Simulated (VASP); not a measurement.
The system is Ga2O.

```
Ga O
1.0
     4.02074    0.00000    0.00000
     0.00000    3.18315    1.87079
     0.00000   -3.18315    1.87079
Ga O
2 1
Direct
  0.50000 0.46467 0.96454
  0.50000 0.96454 0.46467
  0.00000 0.23425 0.23425
```

```yaml
Program: VASP 6.6.1
Task: relaxation of cell and atoms
Functional: PBE
Potentials_or_basis: VASP PAW PBE potentials, release 64 (Ga_d, O)
Cutoff: 600 eV
k_mesh: 4 × 4 × 4
Occupations: gaussian, width 0.15 eV
Spin: no spin polarisation
```

At the start: pressure 44.1 GPa; volume 15.96 Å³/atom.

Q: Where does the relaxation end?

A: Over 21 steps the energy falls by 2369.0 meV/atom and the volume is 17.73 Å³/atom (+11.1 %); space group Amm2 (No. 38, to 0.05 Å).

Step by step:
| step | energy change (eV) | largest force (eV/Å) | pressure (GPa) | volume (Å³) |
| --- | --- | --- | --- | --- |
| 1 | 0.0000 | 1.1508 | 44.12 | 47.89 |
| 2 | -4.1300 | 0.7632 | -18.58 | 72.85 |
| 3 | -5.5700 | 1.1657 | -10.70 | 61.43 |
| 4 | -5.5747 | 1.1600 | -10.91 | 61.68 |
| 5 | -6.4109 | 0.3267 | -3.82 | 51.90 |
| 6 | -6.4612 | 0.1432 | -0.66 | 49.82 |
| 7 | -6.4623 | 0.1843 | -0.23 | 49.55 |
| 8 | -6.5703 | 0.1281 | 0.92 | 48.62 |
| 9 | -6.6266 | 0.4220 | 2.69 | 47.35 |
| 10 | -6.6934 | 0.6207 | 0.28 | 48.93 |
| 11 | -6.7143 | 0.7560 | -1.43 | 50.39 |
| 12 | -6.7592 | 0.4587 | -0.27 | 50.74 |
| 13 | -6.7748 | 0.1134 | 1.00 | 51.03 |
| 14 | -6.8295 | 0.0821 | 0.73 | 51.64 |
| 15 | -6.9773 | 0.2546 | 0.13 | 53.32 |
| 16 | -6.8870 | 1.7341 | -0.10 | 56.06 |
| 17 | -6.9991 | 0.9222 | 0.44 | 54.48 |
| 18 | -7.0733 | 0.3245 | -2.44 | 55.46 |
| 19 | -7.0760 | 0.2150 | -2.97 | 55.65 |
| 20 | -7.1015 | 0.1107 | -1.49 | 54.19 |
| 21 | -7.1071 | 0.0672 | -0.36 | 53.20 |

Final structure:
```cif
data_structure
_symmetry_space_group_name_H-M 'P 1'
_symmetry_Int_Tables_number 1
_cell_length_a 2.8873
_cell_length_b 4.6662
_cell_length_c 4.6662
_cell_angle_alpha 122.194
_cell_angle_beta 90.000
_cell_angle_gamma 90.000
_cell_volume 53.20
loop_
_atom_site_label
_atom_site_type_symbol
_atom_site_fract_x
_atom_site_fract_y
_atom_site_fract_z
_atom_site_occupancy
Ga1 Ga 0.50000 0.40763 0.04413 1
Ga2 Ga 0.50000 0.04413 0.40763 1
O1 O 0.00000 0.21169 0.21169 1
```

Caveat: the k points lie up to 0.54 Å⁻¹ apart in the final cell; the relaxation stopped at a loose force limit of 0.08 eV/Å, so its end isn't a converged minimum.

Timing: the PBE cell relaxation behind this (3 atoms in its input) took 5.1 min (wall time) on one MPI rank of AMD EPYC 7R13 (Zen 3). Command: `mpirun -np 1 vasp_std > vasp.out`. The host was shared with other jobs, which can slow a run.
